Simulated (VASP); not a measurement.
# Mo30Ru (a cell with a defect) in VASP: further runs

The runs below take Mo30Ru (a cell with a defect) through single point, with PBE.

Everything below comes from runs of VASP 6.6.1. Logs are shortened: lines on timing, memory, paths and dates and some standing lists are left out, and cuts for length are marked.

## (1) The cell of the first run

The cell holds a defect, 31 atoms: a = 8.942 Å, b = 8.942 Å, c = 8.942 Å, α = 60.00°, β = 60.00°, γ = 60.00°.

## (2) Single point, PBE

Input file INCAR:

```
PREC     = Accurate       # precision mode
ENCUT    = 400            # plane-wave cutoff, eV
EDIFF    = 1E-6           # SCF threshold, eV
ISMEAR   = 1              # smearing method
SIGMA    = 0.1            # smearing width, eV
LREAL    = Auto         
LASPH    = T              # aspherical terms in the spheres
NELM     = 120            # most SCF steps
ALGO     = Normal         # electronic algorithm
ISIF     = 2              # what is computed and relaxed
LWAVE    = F              # write WAVECAR
LCHARG   = T              # write CHGCAR
GGA      = PE             # functional
LELF     = T              # ELF
LVHAR    = T            
NBANDS   = 238            # bands
GGA_COMPAT= F
```

Input file KPOINTS:

```
regular mesh
0
Gamma
  1 1 1
```

Input file POSCAR:

```
Mo30Ru
1.0
    0.0000000000      6.3226243300      6.3226243300
    6.3226243300      0.0000000000      6.3226243300
    6.3226243300      6.3226243300      0.0000000000
Mo Ru
30 1
Direct
   -0.0018747236     -0.0005258040     -0.0003609050
    0.1246819560      0.1260678283      0.1260744259
    0.2461226801      0.2474674116      0.2476276933
   -0.0015128052     -0.0001478903      0.5017528719
    0.1230848053      0.1244275435      0.6265689546
    0.2503261657      0.2517073191      0.7514910409
    0.3791325537      0.3804717291      0.8627233755
   -0.0015350431      0.5017382377     -0.0000839449
    0.1230595931      0.6263643561      0.1245609310
    0.2503774892      0.7513093474      0.2517995397
    0.3791148380      0.8625283775      0.3806313488
   -0.0025187920      0.5003263973      0.5004061643
    0.1330114805      0.6218250560      0.6219683172
    0.2498147651      0.7488939973      0.7489672714
    0.3702009638      0.8779686763      0.8781284415
    0.5003429839     -0.0001618734     -0.0000804630
    0.6250046170      0.1244360579      0.1245765009
    0.7499686523      0.2517477822      0.2517902446
    0.8611984526      0.3804710817      0.3806372153
    0.4989628387     -0.0011469094      0.5004138166
    0.6204661772      0.1343814261      0.6219460952
    0.7475309849      0.2511740920      0.7489645159
    0.8766073917      0.3715796958      0.8780996845
    0.4989528280      0.5003086086     -0.0010826252
    0.6205379843      0.6218816097      0.1343983338
    0.7475256876      0.7489030497      0.2512734530
    0.8766871010      0.8780336851      0.3715961241
    0.6271831610      0.6285646424      0.6285329596
    0.7504948312      0.7518591415      0.7518897429
    0.8742947832      0.8756635995      0.8757695284
    0.3694156812      0.3707810570      0.3709090846
```

Potentials or basis: VASP PAW PBE potentials, release 64 (Mo_sv, Ru_pv).

On the command line:

```
> cat potpaw_PBE.64/Mo_sv/POTCAR potpaw_PBE.64/Ru_pv/POTCAR > POTCAR
> mpirun -np 1 vasp_gam > vasp.out
```

OUTCAR:

```text
PREC = Accurate
   ENCUT = 400
   EDIFF = 1E-6
   ISMEAR = 1
   LREAL = Auto
   LASPH = T
   NELM = 120
   ISIF = 2
   GGA = PE

 ion  position               nearest neighbor table
   1  0.998  0.999  1.000-  30 2.71  27 2.72  15 2.72  23 2.72   5 2.72   9 2.72  17 2.72   2 2.77
                            26 3.17  14 3.17  22 3.17  10 3.19  18 3.19   6 3.19
   2  0.125  0.126  0.126-   3 2.66   6 2.73  18 2.74  10 2.74  16 2.74   8 2.74   4 2.74   1 2.77
                            27 3.14  15 3.14  23 3.14   7 3.22  19 3.22  11 3.22
   3  0.246  0.247  0.248-   2 2.66  31 2.70  17 2.77   9 2.77   5 2.77   7 2.81  19 2.81  11 2.81
                             4 3.13  16 3.13   8 3.13  20 3.20  12 3.20  24 3.20
   4  0.998  1.000  0.502-  27 2.73   5 2.73  30 2.73   2 2.74  21 2.76  13 2.76  19 2.78  11 2.78
                             3 3.13  29 3.14  18 3.15  10 3.15  22 3.15  14 3.15
   5  0.123  0.124  0.627-   1 2.72   4 2.73  14 2.74  22 2.74  20 2.74  12 2.74   3 2.77   6 2.77
                            31 3.12  30 3.15  15 3.15  23 3.15  19 3.21  11 3.21
   6  0.250  0.252  0.751-   7 2.69  13 2.70  21 2.70  23 2.73  15 2.73   2 2.73   5 2.77  31 2.78
                            16 3.15   8 3.15  12 3.19  20 3.19   1 3.19
   7  0.379  0.380  0.863-  22 2.69  14 2.69   6 2.69  24 2.75  16 2.78   8 2.78   3 2.81  21 3.08
                            13 3.08  28 3.14  17 3.21   9 3.21   2 3.22
   8  0.998  0.502  1.000-   9 2.73  23 2.73  30 2.73   2 2.74  25 2.76  13 2.76   7 2.78  19 2.78
                             3 3.13  29 3.14   6 3.15  18 3.15  14 3.15  26 3.15
   9  0.123  0.626  0.125-   1 2.72   8 2.73  26 2.74  14 2.74  12 2.74  24 2.74   3 2.77  10 2.77
[... 31 lines left out ...]
  25  0.621  0.622  0.134-  18 2.70  10 2.70  26 2.71   8 2.76  16 2.76  24 2.77  29 2.79  11 3.08
                            19 3.08  31 3.18  23 3.20  15 3.20  30 3.21
  26  0.748  0.749  0.251-  11 2.69  19 2.69  25 2.71  30 2.74  17 2.74   9 2.74  28 2.76  27 2.76
                             8 3.15  16 3.15  12 3.16  20 3.16   1 3.17
  27  0.877  0.878  0.372-   1 2.72  10 2.73  18 2.73   4 2.73  12 2.76  20 2.76  26 2.76  29 2.78
                             2 3.14  17 3.15   9 3.15  28 3.16  13 3.20  21 3.20
  28  0.627  0.629  0.629-  29 2.70  20 2.70  12 2.70  24 2.71  26 2.76  14 2.76  22 2.76  11 3.14
                            19 3.14   7 3.14  27 3.16  23 3.16  15 3.16
  29  0.750  0.752  0.752-  28 2.70  30 2.71  23 2.78  27 2.78  15 2.78  25 2.79  13 2.79  21 2.79
                             4 3.14   8 3.14  16 3.14  20 3.18  12 3.18  24 3.18
  30  0.874  0.876  0.876-  29 2.71   1 2.71   8 2.73  16 2.73   4 2.73  26 2.74  22 2.74  14 2.74
                             5 3.15   9 3.15  17 3.15  25 3.21  13 3.21  21 3.21
  31  0.369  0.371  0.371-   3 2.70  20 2.72  12 2.72  24 2.72  10 2.78  18 2.78   6 2.78  17 3.12
                             5 3.12   9 3.12  21 3.18  13 3.18  25 3.18

  LATTYP: Found a face centered cubic cell.
 ALAT       =    12.6452486600

  Lattice vectors:

 A1 = (   0.0000000000,   6.3226243300,   6.3226243300)
 A2 = (   6.3226243300,   0.0000000000,   6.3226243300)
 A3 = (   6.3226243300,   6.3226243300,   0.0000000000)

Analysis of symmetry for initial positions (statically):
=====================================================================
 Subroutine PRICEL returns:
 Original cell was already a primitive cell.

 Routine SETGRP: Setting up the symmetry group for a
 face centered cubic supercell.

 Subroutine GETGRP returns: Found  1 space group operations
 (whereof  1 operations were pure point group operations)
 out of a pool of 48 trial point group operations.

The static configuration has the point symmetry C_1 .

Analysis of symmetry for dynamics (positions and initial velocities):
=====================================================================
 Subroutine PRICEL returns:
 Original cell was already a primitive cell.

 Routine SETGRP: Setting up the symmetry group for a
 face centered cubic supercell.

 Subroutine GETGRP returns: Found  1 space group operations
 (whereof  1 operations were pure point group operations)
 out of a pool of 48 trial point group operations.

The dynamic configuration has the point symmetry C_1 .

 Subroutine INISYM returns: Found  1 space group operations
 (whereof  1 operations are pure point group operations),
 and found     1 'primitive' translations

----------------------------------------------------------------------------------------

                                     Primitive cell

  volume of cell :     505.5011

  direct lattice vectors                    reciprocal lattice vectors
     0.000000000  6.322624330  6.322624330    -0.079081086  0.079081086  0.079081086
     6.322624330  0.000000000  6.322624330     0.079081086 -0.079081086  0.079081086
     6.322624330  6.322624330  0.000000000     0.079081086  0.079081086 -0.079081086

  length of vectors
     8.941541077  8.941541077  8.941541077     0.136972459  0.136972459  0.136972459

  position of ions in fractional coordinates (direct lattice)
     0.998125276  0.999474196  0.999639095
     0.124681956  0.126067828  0.126074426
     0.246122680  0.247467412  0.247627693
     0.998487195  0.999852110  0.501752872
     0.123084805  0.124427543  0.626568955
     0.250326166  0.251707319  0.751491041
[... 23 lines left out ...]
     0.874294783  0.875663600  0.875769528
     0.369415681  0.370781057  0.370909085

  ion indices of the primitive-cell ions
   primitive index   ion index
                 1           1
                 2           2
                 3           3
                 4           4
                 5           5
                 6           6
[... 23 lines left out ...]
                30          30
                31          31

----------------------------------------------------------------------------------------

 KPOINTS: regular mesh

Automatic generation of k-mesh.
 Grid dimensions read from file:
 generate k-points for:    1    1    1

 Generating k-lattice:

  Cartesian coordinates                     Fractional coordinates (reciprocal lattice)
    -0.079081086  0.079081086  0.079081086     1.000000000  0.000000000  0.000000000
     0.079081086 -0.079081086  0.079081086     0.000000000  1.000000000  0.000000000
     0.079081086  0.079081086 -0.079081086     0.000000000  0.000000000  1.000000000

  Length of vectors
     0.136972459  0.136972459  0.136972459

  Shift w.r.t. Gamma in fractional coordinates (k-lattice)
     0.000000000  0.000000000  0.000000000

 Subroutine IBZKPT returns following result:
 ===========================================

 Found      1 irreducible k-points:

 Following reciprocal coordinates:
            Coordinates               Weight
  0.000000  0.000000  0.000000      1.000000
   k-points           NKPTS =      1   k-points in BZ     NKDIM =      1   number of bands    NBANDS=    238
   number of dos      NEDOS =    301   number of ions     NIONS =     31
   total plane-waves  NPLWV = 216000
   dimension x,y,z NGX =    60 NGY =   60 NGZ =   60
   dimension x,y,z NGXF=   120 NGYF=  120 NGZF=  120
   ions per type =              30   1
   NGX,Y,Z   is equivalent  to a cutoff of  11.16, 11.16, 11.16 a.u.
   NGXF,Y,Z  is equivalent  to a cutoff of  22.31, 22.31, 22.31 a.u.
 SYSTEM =  unknown system
   PREC   = accura    normal or accurate (medium, high low for compatibility)
   ISTART =      0    job   : 0-new  1-cont  2-samecut
   ICHARG =      2    charge: 1-file 2-atom 10-const
   ISPIN  =      1    spin polarized calculation?
   LNONCOLLINEAR =      F non collinear calculations
   LSORBIT =      F    spin-orbit coupling
   LASPH  =      T    aspherical Exc in radial PAW
   ENCUT  =  400.0 eV  29.40 Ry    5.42 a.u.  14.58 14.58 14.58*2*pi/ulx,y,z
   NELM   =    120;   NELMIN=  2; NELMDL= -5     # of ELM steps
   EDIFF  = 0.1E-05   stopping-criterion for ELM
   LREAL  =      T    real-space projection
   EDIFFG = 0.1E-04   stopping-criterion for IOM
   NSW    =      0    number of steps for IOM
   IBRION =     -1    ionic relax: 0-MD 1-quasi-New 2-CG
   NFREE  =      0    steps in history (QN), initial steepest desc. (CG)
   ISIF   =      2    stress and relaxation
   ISYM   =      2    0-nonsym 1-usesym 2-fastsym
   POTIM  = 0.5000    time-step for ionic-motion
   TEBEG  =    0.0;   TEEND  =   0.0 temperature during run
   PSTRESS=    0.0 pullay stress
   NELECT =     434.0000    total number of electrons
   NUPDOWN=      -1.0000    fix difference up-down
   EMIN   =  10.00;   EMAX   =-10.00  energy-range for DOS
   EFERMI =   0.00;   METHOD = LEGACY
   ISMEAR =     1;   SIGMA  =   0.10  broadening in eV -4-tet -1-fermi 0-gaus
   EFERMI_NEDOS =   21; number of points for ismear=-14 and -15
   IALGO  =     38    algorithm
   IMIX   =      4    mixing-type and parameters
     AMIX     =   0.40;   BMIX     =  1.00
     AMIX_MAG =   1.60;   BMIX_MAG =  1.00
  volume/ion in A,a.u.               =      16.31       110.04
  Fermi-wavevector in a.u.,A,eV,Ry     =   1.555956  2.940331 32.939700  2.421000
  Thomas-Fermi vector in A             =   2.659822
   LORBIT       =      0    0 simple, 1 ext, 2 COOP (PROOUT), +10 PAW based schemes
   GGA     = PE    functional components
   LHFCALC =     F    Hartree Fock is set to
   AEXX    =    0.0000 exact exchange contribution
   IVDW    =     0    specifies the selected vdW correction
   LEPSILON=     F    determine dielectric tensor
   LRPA    =     F    only Hartree local field effects (RPA)
 non-spin polarized calculation
 Methfessel and Paxton  Order N= 1 SIGMA  =   0.10
  energy-cutoff  :      400.00
  volume of cell :      505.50
 maximum number of plane-waves:      4629
 NGX is ok and might be reduce to    60
   NGX = 29   NGY = 29   NGZ = 29

 number of electron     433.9999966 magnetization

 Free energy of the ion-electron system (eV)
  ---------------------------------------------------
  ext. energy  EPLUGINS =         0.00000000
  ---------------------------------------------------
  free energy    TOTEN  =      -347.44394985 eV

  energy without entropy =     -347.46430735  energy(sigma->0) =     -347.45073568

 E-fermi :  12.1294     XC(G=0): -13.0861

 val. band max:       11.9504608811   @ k =   0.0000   0.0000   0.0000
 cond. band min:      12.2168051760   @ k =   0.0000   0.0000   0.0000
 fundamental gap:      0.2663442949
 Fermi energy:        12.1293632439

 k-point     1 :       0.0000    0.0000    0.0000
  band No.  band energies     occupation
      1     -49.3336      2.00000
      2     -49.2400      2.00000
      3     -49.1895      2.00000
      4     -49.1618      2.00000
      5     -49.1617      2.00000
      6     -49.1408      2.00000
[... 221 lines left out ...]
    228      13.4140     -0.00000
    229      13.4141     -0.00000
 [bands above 229 left out]

------------------------ aborting loop because EDIFF is reached ----------------------------------------

  FORCE on cell =-STRESS in cart. coord.  units (eV):
  Direction    XX          YY          ZZ          XY          YZ          ZX
  --------------------------------------------------------------------------------------
  -------------------------------------------------------------------------------------
  Total      -44.4026300    -44.4062890    -44.3858463      1.4699646      1.4700368      1.4707766
  in kB     -140.7333890   -140.7449862   -140.6801934      4.6590282      4.6592568      4.6616016
  external PRESSURE =    -140.7195229 kB  Pullay stress =       0.0000000 kB

 VOLUME and BASIS-vectors are now :
 -----------------------------------------------------------------------------
  energy-cutoff  :      400.00
  volume of cell :      505.50
      direct lattice vectors                 reciprocal lattice vectors
     0.000000000  6.322624330  6.322624330    -0.079081086  0.079081086  0.079081086
     6.322624330  0.000000000  6.322624330     0.079081086 -0.079081086  0.079081086
     6.322624330  6.322624330  0.000000000     0.079081086  0.079081086 -0.079081086

 POSITION                                       TOTAL-FORCE (eV/Angst)
 -----------------------------------------------------------------------------------
     12.63964     12.63111     12.63007        -0.004681     -0.006460     -0.000778
      1.59420      1.58544      1.58540         0.000423      0.001842     -0.006166
      3.13030      3.12180      3.12078         0.003744      0.003426      0.002805
      9.49408      9.48545     12.63475        -0.000531     -0.000464     -0.002449
      4.74827      4.73978      1.56493        -0.006683     -0.007072      0.008878
      6.34285      6.33411      3.17417        -0.010455     -0.009888      0.001718
[... 23 lines left out ...]
     11.07365     11.06500     11.06433         0.008595      0.007387      0.010790
      4.68943      4.68080      4.67999         0.009685      0.010436      0.011157
 -----------------------------------------------------------------------------------
    total drift:                                0.000139     -0.003550     -0.003537

  FREE ENERGIE OF THE ION-ELECTRON SYSTEM (eV)
  ---------------------------------------------------
  free  energy   TOTEN  =      -347.4439498508 eV

  energy  without entropy=     -347.4643073520  energy(sigma->0) =     -347.45073568
```

Wall time 8.9 min (1 thread of Intel Xeon 8259CL, shared host); peak memory 0.48 GiB.

What came out:

```
Free energy   : -347.4439 eV
Pressure      : -14.1 GPa
Largest force : 0.018 eV/Å
```

Forces on the atoms (eV/Å):
```
Mo  -0.005 -0.006 -0.001
Mo   0.000  0.002 -0.006
Mo   0.004  0.003  0.003
Mo  -0.001  0.000 -0.002
Mo  -0.007 -0.007  0.009
Mo  -0.010 -0.010  0.002
Mo  -0.002 -0.003  0.004
Mo  -0.003  0.000 -0.004
Mo  -0.001  0.009  0.001
Mo  -0.006 -0.002 -0.007
Mo  -0.002  0.000  0.003
Mo  -0.006  0.006  0.005
Mo  -0.002  0.003  0.004
Mo  -0.002  0.004  0.002
Mo  -0.004  0.001  0.003
Mo   0.001 -0.002 -0.003
Mo   0.006 -0.002 -0.001
Mo  -0.001 -0.007 -0.008
Mo   0.000 -0.003  0.001
Mo   0.006 -0.007  0.004
Mo   0.003 -0.001  0.004
Mo   0.005 -0.001  0.002
Mo   0.001 -0.002  0.002
Mo   0.006  0.004 -0.004
Mo   0.005  0.004 -0.004
Mo   0.002  0.002 -0.004
Mo   0.005  0.005 -0.008
Mo  -0.008 -0.007 -0.015
Mo   0.000 -0.001 -0.002
Mo   0.009  0.007  0.011
Ru   0.010  0.010  0.011
```

Caveat: the k points lie up to 0.86 Å⁻¹ apart.

(Part 1 of 2 ends here.)
